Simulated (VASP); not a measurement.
Here is a VASP 6.6.1 calculation.

The input INCAR:

```
SYSTEM = PdPt
ALGO = Normal
EDIFF = 1E-6
ENCUT = 520
ISIF = 2
ISMEAR = -1
LASPH = .TRUE.
LCHARG = .FALSE.
LREAL = .FALSE.
LWAVE = .FALSE.
NBANDS = 39
NELM = 80
PREC = Accurate
SIGMA = 0.1
```

File KPOINTS:

```
k-points
0
G
  7 7 3
  0 0 0
```

File POSCAR:

```
PdPt
1.0
    1.3834010000      0.7987070000      4.5603670000
   -1.3834010000      0.7987070000      4.5603670000
    0.0000000000     -6.7622557676     14.0261310790
Pd Pt
3 3
Direct
    0.0000000000      0.0000000000      0.0000000000
    0.1002926000      0.1002926000      0.2599166408
    0.2005852000      0.2005852000      0.5198332816
    0.5501463000      0.5501463000      0.1299583204
    0.6504389000      0.6504389000      0.3898749612
    0.7507315000      0.7507315000      0.6497916020
```

Potentials or basis: VASP PAW LDA potentials, release 64 (Pd, Pt).

The run is started by

```bash
$ cat potpaw_LDA.64/Pd/POTCAR potpaw_LDA.64/Pt/POTCAR > POTCAR
$ mpirun -np 1 vasp_std > vasp.out
```

Question: What does it give for the band gap on the k mesh?

Answer: Zero (bands 30 and 31 overlap by 0.47 eV).

Question: What does it give for the largest force?

Answer: 0.853 eV/Å.

Forces in eV/Å, atoms in the order of the input:
```
Pd   0.000 -0.346  0.045
Pd   0.000  0.351 -0.098
Pd   0.000 -0.558  0.014
Pt   0.000  0.054  0.072
Pt   0.000 -0.350  0.051
Pt   0.000  0.849 -0.084
```

Caveat: spin-orbit coupling is left out, which moves the levels of the heavy elements.

Cost: the LDA single point behind this (6 atoms in its input) needed 3.7 min on one MPI rank of Intel Xeon 6975P-C (Granite Rapids). The host was shared with other jobs, which can slow a run.
